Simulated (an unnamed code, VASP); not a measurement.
One calculation of B2P, two programs

The input INCAR:

```
ALGO = Normal
EDIFF = 1E-6
EDIFFG = -0.01
ENCUT = 600
GGA = PE
IBRION = 2
ISIF = 3
ISMEAR = 0
LASPH = True
LCHARG = False
LREAL = False
LWAVE = False
NELM = 80
NSW = 100
PREC = Accurate
SIGMA = 0.1
```

KPOINTS

```
k-points
0
Gamma
  12 12 12
```

Contents of POSCAR:

```
B2P
1.0
   -2.1589025932      2.1589025932      2.9150475236
    2.1589025932     -2.1589025932      2.9150475236
    2.1589025932      2.1589025932     -2.9150475236
B P
4 2
Direct
    0.6417339984      0.1417339984      0.7834679969
    0.1417339984      0.3582660016      0.5000000000
    0.3582660016      0.8582660016      0.2165320031
    0.8582660016      0.6417339984      0.5000000000
    0.2500000000      0.2500000000      0.0000000000
    0.7500000000      0.7500000000      0.0000000000
```

Input for the unnamed code:

```yaml
crystal:
  lattice:
    - [-2.1589025932, 2.1589025932, 2.9150475236]
    - [2.1589025932, -2.1589025932, 2.9150475236]
    - [2.1589025932, 2.1589025932, -2.9150475236]
  atoms:
    - { symbol: B, position: [0.6417339984, 0.1417339984, 0.7834679969] }
    - { symbol: B, position: [0.1417339984, 0.3582660016, 0.5] }
    - { symbol: B, position: [0.3582660016, 0.8582660016, 0.2165320031] }
    - { symbol: B, position: [0.8582660016, 0.6417339984, 0.5] }
    - { symbol: P, position: [0.25, 0.25, 0.0] }
    - { symbol: P, position: [0.75, 0.75, 0.0] }
basis:
  ecutwfc: 420
kpoints:
  mp_grid: { grid: [12, 12, 12] }
hamiltonian:
  xc: pbe
scf:
  occupations: { method: gaussian, width: 0.1 }
output:
  forces: true
  stress: true
  eigenvalues: true
relax:
  adjacent_minimum: "off"
  f_tol: 0.01
  max_steps: 80
  cell: { stress_tol: 0.05 }
```

Alike in both runs: task relaxation of cell and atoms; functional PBE; k mesh 12 × 12 × 12; occupations gaussian, width 0.1 eV; no spin polarisation.

|  | VASP | unnamed code |
| --- | --- | --- |
| version | VASP 6.6.1 | unnamed code |
| potentials or method | VASP PAW PBE potentials, release 64 (B, P) | scalar-relativistic, plane waves, PAW |
| plane-wave cutoff (eV) | 600 | 420 |
| valence electrons in the cell | 22 | 22 |

VASP gave:

```
gap on the k mesh at the Fermi level, each at its own relaxed structure (eV)  : none
relaxed volume (Å³/atom)                                                      : 9.06
relaxed length of the cell vector where the two differ most in proportion (Å) : 4.221
```

Question: Estimate the unnamed code's values.

Answer: gap on the k mesh at the Fermi level, each at its own relaxed structure (eV): none; relaxed volume (Å³/atom): 9.08; relaxed length of the cell vector where the two differ most in proportion (Å): 4.224.

A gap of «none» marks a metal or a gap that the smearing closes.

Time and hardware:

- unnamed code: 42 s of wall time on 1 thread of an Arm Neoverse V1, started by `dft run input.yaml --threads 1 --pin off --max-ram 2560MiB --backend cpu --events-out ev --progress --plain --runs-dir out`.

Each time is that of a single run on a host shared with other jobs, which can slow it. The unnamed code's time covers its whole relaxation, of 5 steps. The unnamed code was a development build. These times show the scale of the cost.
